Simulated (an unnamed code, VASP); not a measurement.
# Two plane-wave programs on C

```
CELL_PARAMETERS angstrom
1.23250 0.71158 3.36139
-1.23250 0.71158 3.36139
0.00000 -1.42317 3.36139
ATOMIC_POSITIONS crystal
C 0.16428 0.16428 0.18536
C 0.83572 0.83572 0.81464
```

Change from the starting cell: mode 4 frozen in at +0.048 Å and mode 6 at -0.030 Å (largest displacements).

Alike in both runs: task single point; functional PBE; dispersion D3(BJ); k mesh 15 × 15 × 15; occupations gaussian, width 0.05 eV; no spin polarisation.

```csv
,VASP,unnamed code
version,VASP 6.6.1,unnamed code
potentials or method,"VASP PAW PBE potentials, release 64 (C)","scalar-relativistic, plane waves, PAW"
plane-wave cutoff (eV),520,520
valence electrons in the cell,8,8
```

```csv
,VASP,unnamed code,unnamed code less VASP
gap on the k mesh at the Fermi level (eV),0.35,0.35,+0.001
least direct gap on the mesh (eV),0.35,0.35,+0.001
pressure (GPa),1.7,1.3,-0.41
"traceless stress, the component that is largest in VASP (GPa)",7.73,7.37,-0.357
rms of the force components (eV/Å),2.143,2.140,-0.0026
```

Atom by atom the forces differ by 0.005 eV/Å (rms over components).

Cost of the runs:

|  | VASP | unnamed code |
| --- | --- | --- |
| wall time | not given | 3 s |
| run on | 1 core | 1 thread |
| processor | Intel Xeon 6975P-C (Granite Rapids) | AMD EPYC 9R45 (Zen 5) |
| launch command | `mpirun -np 1 vasp_std > vasp.out` | `dft run input.yaml --threads 1 --pin off --max-ram 2048MiB --backend cpu --events-out ev --progress --plain --runs-dir out` |

Each time is that of a single run on a shared host, so it is rough. A time includes anything else that the run computed. The unnamed code was a development build.
